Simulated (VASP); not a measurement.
# CoO (Pm-3m) in VASP: a series of runs

The runs below take CoO through single point, with PBE+U.

All numbers are computed with VASP 6.6.1; they aren't measurements. Logs are shortened: lines on timing, memory, paths and dates and some standing lists are left out, and cuts for length are marked.

## 1. The cell of the first run

Symmetry: Pm-3m, No. 221, cubic system. Conventional cell: a = 2.588 Å, b = 2.588 Å, c = 2.588 Å, α = 90.00°, β = 90.00°, γ = 90.00°. Within 3.0 Å of Co (site symmetry m-3m) lie 8 O at 2.24 Å and 6 Co at 2.59 Å. Within 3.0 Å of O (site symmetry m-3m) lie 8 Co at 2.24 Å and 6 O at 2.59 Å.

## 2. Single point, PBE+U

INCAR reads:

```
SYSTEM = CoO
ALGO = Normal
EDIFF = 1E-6
ENCUT = 600
GGA = PE
GGA_COMPAT = .False.
ISIF = 2
ISMEAR = 0
LASPH = .True.
LCHARG = .False.
LDAU = .True.
LDAUJ = 0 0
LDAUL = 2 -1
LDAUPRINT = 1
LDAUTYPE = 2
LDAUU = 3.32 0
LMAXMIX = 4
LREAL = .False.
LWAVE = .False.
NBANDS = 14
NELM = 200
PREC = Accurate
SIGMA = 0.02
```

KPOINTS reads:

```
k-points
0
Gamma
  10 10 10
  0 0 0
```

POSCAR reads:

```
CoO
1.0
    2.5883032854      0.0000000000      0.0000000000
    0.0000000000      2.5883032854      0.0000000000
    0.0000000000      0.0000000000      2.5883032854
Co O
1 1
Direct
    0.0000000000      0.0000000000      0.0000000000
    0.5000000000      0.5000000000      0.5000000000
```

Potentials or basis: VASP PAW PBE potentials, release 64 (Co, O).

The run is started by

```
cat potpaw_PBE.64/Co/POTCAR potpaw_PBE.64/O/POTCAR > POTCAR
mpirun -np 1 vasp_std > vasp.out
```

OUTCAR:

```text
SYSTEM = CoO
   EDIFF = 1E-6
   ENCUT = 600
   GGA = PE
   ISIF = 2
   ISMEAR = 0
   LASPH = .True.
   LREAL = .False.
   NELM = 200
   PREC = Accurate

 ion  position               nearest neighbor table
   1  0.000  0.000  0.000-   2 2.24   2 2.24   2 2.24   2 2.24   2 2.24   2 2.24   2 2.24   2 2.24

   2  0.500  0.500  0.500-   1 2.24   1 2.24   1 2.24   1 2.24   1 2.24   1 2.24   1 2.24   1 2.24

  LATTYP: Found a simple cubic cell.
 ALAT       =     2.5883032854

  Lattice vectors:

 A1 = (   2.5883032854,   0.0000000000,   0.0000000000)
 A2 = (   0.0000000000,   2.5883032854,   0.0000000000)
 A3 = (   0.0000000000,   0.0000000000,   2.5883032854)

Analysis of symmetry for initial positions (statically):
=====================================================================
 Subroutine PRICEL returns:
 Original cell was already a primitive cell.

 Routine SETGRP: Setting up the symmetry group for a
 simple cubic supercell.

 Subroutine GETGRP returns: Found 48 space group operations
 (whereof 48 operations were pure point group operations)
 out of a pool of 48 trial point group operations.

The static configuration has the point symmetry O_h .

Analysis of symmetry for dynamics (positions and initial velocities):
=====================================================================
 Subroutine PRICEL returns:
 Original cell was already a primitive cell.

 Routine SETGRP: Setting up the symmetry group for a
 simple cubic supercell.

 Subroutine GETGRP returns: Found 48 space group operations
 (whereof 48 operations were pure point group operations)
 out of a pool of 48 trial point group operations.

The dynamic configuration has the point symmetry O_h .

 Subroutine INISYM returns: Found 48 space group operations
 (whereof 48 operations are pure point group operations),
 and found     1 'primitive' translations

----------------------------------------------------------------------------------------

                                     Primitive cell

  volume of cell :      17.3399

  direct lattice vectors                    reciprocal lattice vectors
     2.588303285  0.000000000  0.000000000     0.386353487  0.000000000  0.000000000
     0.000000000  2.588303285  0.000000000     0.000000000  0.386353487  0.000000000
     0.000000000  0.000000000  2.588303285     0.000000000  0.000000000  0.386353487

  length of vectors
     2.588303285  2.588303285  2.588303285     0.386353487  0.386353487  0.386353487

  position of ions in fractional coordinates (direct lattice)
     0.000000000  0.000000000  0.000000000
     0.500000000  0.500000000  0.500000000

  ion indices of the primitive-cell ions
   primitive index   ion index
                 1           1
                 2           2

----------------------------------------------------------------------------------------

 KPOINTS: k-points

Automatic generation of k-mesh.
 Grid dimensions read from file:
 generate k-points for:   10   10   10

 Generating k-lattice:

  Cartesian coordinates                     Fractional coordinates (reciprocal lattice)
     0.038635349  0.000000000  0.000000000     0.100000000  0.000000000  0.000000000
     0.000000000  0.038635349  0.000000000     0.000000000  0.100000000  0.000000000
     0.000000000  0.000000000  0.038635349     0.000000000  0.000000000  0.100000000

  Length of vectors
     0.038635349  0.038635349  0.038635349

  Shift w.r.t. Gamma in fractional coordinates (k-lattice)
     0.000000000  0.000000000  0.000000000

 Subroutine IBZKPT returns following result:
[... 48 lines left out ...]
   NELM   =    200;   NELMIN=  2; NELMDL= -5     # of ELM steps
   EDIFF  = 0.1E-05   stopping-criterion for ELM
   LREAL  =      F    real-space projection
   EDIFFG = 0.1E-04   stopping-criterion for IOM
   NSW    =      0    number of steps for IOM
   IBRION =     -1    ionic relax: 0-MD 1-quasi-New 2-CG
   NFREE  =      0    steps in history (QN), initial steepest desc. (CG)
   ISIF   =      2    stress and relaxation
   ISYM   =      2    0-nonsym 1-usesym 2-fastsym
   POTIM  = 0.5000    time-step for ionic-motion
   TEBEG  =    0.0;   TEEND  =   0.0 temperature during run
   PSTRESS=    0.0 pullay stress
   NELECT =      15.0000    total number of electrons
   NUPDOWN=      -1.0000    fix difference up-down
   EMIN   =  10.00;   EMAX   =-10.00  energy-range for DOS
   EFERMI =   0.00;   METHOD = LEGACY
   ISMEAR =     0;   SIGMA  =   0.02  broadening in eV -4-tet -1-fermi 0-gaus
   EFERMI_NEDOS =   21; number of points for ismear=-14 and -15
   IALGO  =     38    algorithm
   IMIX   =      4    mixing-type and parameters
     AMIX     =   0.40;   BMIX     =  1.00
     AMIX_MAG =   1.60;   BMIX_MAG =  1.00
  volume/ion in A,a.u.               =       8.67        58.51
  Fermi-wavevector in a.u.,A,eV,Ry     =   1.559876  2.947738 33.105876  2.433213
  Thomas-Fermi vector in A             =   2.663170
   LORBIT       =      0    0 simple, 1 ext, 2 COOP (PROOUT), +10 PAW based schemes
 LDA+U is selected, type is set to LDAUTYPE =  2
   angular momentum for each species LDAUL =     2   -1
   U (eV)           for each species LDAUU =   3.3  0.0
   J (eV)           for each species LDAUJ =   0.0  0.0
   GGA     = PE    functional components
   LHFCALC =     F    Hartree Fock is set to
   AEXX    =    0.0000 exact exchange contribution
   IVDW    =     0    specifies the selected vdW correction
   LEPSILON=     F    determine dielectric tensor
   LRPA    =     F    only Hartree local field effects (RPA)
 non-spin polarized calculation
 Gauss-broadening in eV      SIGMA  =   0.02
  energy-cutoff  :      600.00
  volume of cell :       17.34
 maximum number of plane-waves:       588
 NGX is ok and might be reduce to    24

atom =   1  type =  1  l = 2

 onsite density matrix

spin component  1

  0.6209 -0.0000  0.0000 -0.0000  0.0000
 -0.0000  0.6209 -0.0000 -0.0000 -0.0000
  0.0000 -0.0000  0.9307 -0.0000 -0.0000
 -0.0000 -0.0000 -0.0000  0.6209  0.0000
  0.0000 -0.0000 -0.0000  0.0000  0.9307

spin component  2

  0.6209 -0.0000  0.0000 -0.0000  0.0000
 -0.0000  0.6209 -0.0000 -0.0000 -0.0000
  0.0000 -0.0000  0.9307 -0.0000 -0.0000
 -0.0000 -0.0000 -0.0000  0.6209  0.0000
  0.0000 -0.0000 -0.0000  0.0000  0.9307

 occupancies and eigenvectors

  o =  0.6209  v =  0.0000 -0.5144 -0.0000  0.8576  0.0000  0.0000  0.0000  0.0000  0.0000  0.0000      0.0000  0.0000  0.0000  0.0000  0.0000  0.0000  0.0000  0.0000  0.0000  0.0000
  o =  0.6209  v =  0.0000  0.0000  0.0000  0.0000  0.0000  0.0000 -0.5144 -0.0000  0.8576  0.0000      0.0000  0.0000  0.0000  0.0000  0.0000  0.0000  0.0000  0.0000  0.0000  0.0000
  o =  0.6209  v =  0.0000 -0.8576  0.0000 -0.5144  0.0000  0.0000  0.0000  0.0000  0.0000  0.0000      0.0000  0.0000  0.0000  0.0000  0.0000  0.0000  0.0000  0.0000  0.0000  0.0000
  o =  0.6209  v =  0.0000  0.0000  0.0000  0.0000  0.0000  0.0000 -0.8576  0.0000 -0.5144  0.0000      0.0000  0.0000  0.0000  0.0000  0.0000  0.0000  0.0000  0.0000  0.0000  0.0000
  o =  0.6209  v =  1.0000  0.0000  0.0000  0.0000  0.0000  0.0000  0.0000  0.0000  0.0000  0.0000      0.0000  0.0000  0.0000  0.0000  0.0000  0.0000  0.0000  0.0000  0.0000  0.0000
  o =  0.6209  v =  0.0000  0.0000  0.0000  0.0000  0.0000  1.0000  0.0000  0.0000  0.0000  0.0000      0.0000  0.0000  0.0000  0.0000  0.0000  0.0000  0.0000  0.0000  0.0000  0.0000
  o =  0.9307  v =  0.0000  0.0000  0.0000  0.0000  0.0000  0.0000  0.0000  0.0039 -0.0000  1.0000      0.0000  0.0000  0.0000  0.0000  0.0000  0.0000  0.0000  0.0000  0.0000  0.0000
  o =  0.9307  v =  0.0000  0.0000  0.0039 -0.0000  1.0000  0.0000  0.0000  0.0000  0.0000  0.0000      0.0000  0.0000  0.0000  0.0000  0.0000  0.0000  0.0000  0.0000  0.0000  0.0000
  o =  0.9307  v =  0.0000  0.0000  0.0000  0.0000  0.0000  0.0000 -0.0000 -1.0000 -0.0000  0.0039      0.0000  0.0000  0.0000  0.0000  0.0000  0.0000  0.0000  0.0000  0.0000  0.0000
  o =  0.9307  v =  0.0000 -0.0000 -1.0000 -0.0000  0.0039  0.0000  0.0000  0.0000  0.0000  0.0000      0.0000  0.0000  0.0000  0.0000  0.0000  0.0000  0.0000  0.0000  0.0000  0.0000

 number of electron      15.0000007 magnetization

 Free energy of the ion-electron system (eV)
  ---------------------------------------------------
  ext. energy  EPLUGINS =         0.00000000
  ---------------------------------------------------
  free energy    TOTEN  =        -8.83142233 eV

  energy without entropy =       -8.83085309  energy(sigma->0) =       -8.83113771

 E-fermi :   8.6617     XC(G=0): -13.1786

 val. band max:        8.6603478539   @ k =   0.5000   0.0000   0.0000
 cond. band min:       8.6920358277   @ k =   0.1000   0.0000   0.0000
 fundamental gap:      0.0316879738
 Fermi energy:         8.6617403114

 k-point     1 :       0.0000    0.0000    0.0000
  band No.  band energies     occupation
      1     -11.8677      2.00000
      2       5.0919      2.00000
      3       5.0919      2.00000
      4       5.7968      2.00000
      5       5.7968      2.00000
      6       5.7968      2.00000
      7       8.5636      2.00000
      8       8.5636      2.00000
      9       8.5636      2.00000
     10      10.3023      0.00000
     11      24.3956      0.00000
     12      24.3956      0.00000
     13      29.9311      0.00000
     14      29.9311      0.00000
[... 377 lines left out ...]
      1     -10.9377      2.00000
      2       1.7578      2.00000
      3       4.5700      2.00000
      4       4.9070      2.00000
      5       5.8066      2.00000
      6       7.3081      2.00000
      7       8.3945      2.00000
      8       8.9160      0.00000
      9       9.3753      0.00000
     10      14.1606      0.00000
     11      20.8444      0.00000
     12      24.3982      0.00000
     13      27.7631      0.00000
     14      28.0667      0.00000

 [... further k-points ...]

------------------------ aborting loop because EDIFF is reached ----------------------------------------

  FORCE on cell =-STRESS in cart. coord.  units (eV):
  Direction    XX          YY          ZZ          XY          YZ          ZX
  --------------------------------------------------------------------------------------
  -------------------------------------------------------------------------------------
  Total       -1.1449012     -1.1449012     -1.1449012      0.0000000      0.0000000      0.0000000
  in kB     -105.7871982   -105.7871982   -105.7871982      0.0000000      0.0000000      0.0000000
  external PRESSURE =    -105.7871982 kB  Pullay stress =       0.0000000 kB

 VOLUME and BASIS-vectors are now :
 -----------------------------------------------------------------------------
  energy-cutoff  :      600.00
  volume of cell :       17.34
      direct lattice vectors                 reciprocal lattice vectors
     2.588303285  0.000000000  0.000000000     0.386353487  0.000000000  0.000000000
     0.000000000  2.588303285  0.000000000     0.000000000  0.386353487  0.000000000
     0.000000000  0.000000000  2.588303285     0.000000000  0.000000000  0.386353487

 POSITION                                       TOTAL-FORCE (eV/Angst)
 -----------------------------------------------------------------------------------
      0.00000      0.00000      0.00000         0.000000      0.000000      0.000000
      1.29415      1.29415      1.29415         0.000000      0.000000      0.000000
 -----------------------------------------------------------------------------------
    total drift:                                0.000000      0.000000     -0.000000

  FREE ENERGIE OF THE ION-ELECTRON SYSTEM (eV)
  ---------------------------------------------------
  free  energy   TOTEN  =        -8.8314223339 eV

  energy  without entropy=       -8.8308530900  energy(sigma->0) =       -8.83113771
```

Wall time 23 s (1 thread of Intel Xeon 8481C, shared host); peak memory 0.15 GiB.

Results:

```yaml
Free_energy: -8.8314 eV
Pressure: -10.6 GPa
Band_gap_on_the_k_mesh: zero (an odd number of electrons rules out a gap without spin polarisation)
```

Eigenvalues of the final occupation matrices:
```csv
site,spin,trace,eigenvalues
site 1 d,1,3.72,0.62 0.62 0.62 0.93 0.93
site 1 d,2,3.72,0.62 0.62 0.62 0.93 0.93
```

Caveat: the cell stands under tension; an odd number of electrons without spin polarisation forces a metal; a magnetic or distorted state may lie lower; the run has no spin polarisation; U without spin polarisation on a metal has little footing. Spin polarisation is off, so any magnetic state and its effect on volume and gap are missing.

(Continued in part 2 of 2.)

The gap in the log of VASP goes by the Fermi energy; the results here count the filled bands.